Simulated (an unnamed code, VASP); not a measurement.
## One calculation of Ti3Nb, two programs

```xyz
4
Lattice="4.1334 0.0000 0.0000 0.0000 4.1334 0.0000 0.0000 0.0000 4.1334" Properties=species:S:1:pos:R:3 pbc="T T T"
Ti    0.0000    2.0667    2.0667
Ti    2.0667    0.0000    2.0667
Ti    2.0667    2.0667    0.0000
Nb    0.0000    0.0000    0.0000
```

Alike in both runs: task single point; functional PBEsol; k mesh 6 × 6 × 6; occupations fermi-dirac, width 0.05 eV; no spin polarisation.

|  | VASP | unnamed code |
| --- | --- | --- |
| version | VASP 6.6.1 | unnamed code |
| potentials or method | VASP PAW PBE potentials, release 64 (Ti_sv, Nb_sv), cutoff 500 eV | plane waves, PAW |
| valence electrons in the cell | 49 | 49 |

VASP gave:

```
pressure (GPa) : -5.4
```

Question: Which values does the unnamed code return?

Answer: Pressure (GPa): -5.1.

VASP's potentials were made for PBE, not for PBEsol. The unnamed code's warnings: stress scf threshold loose.
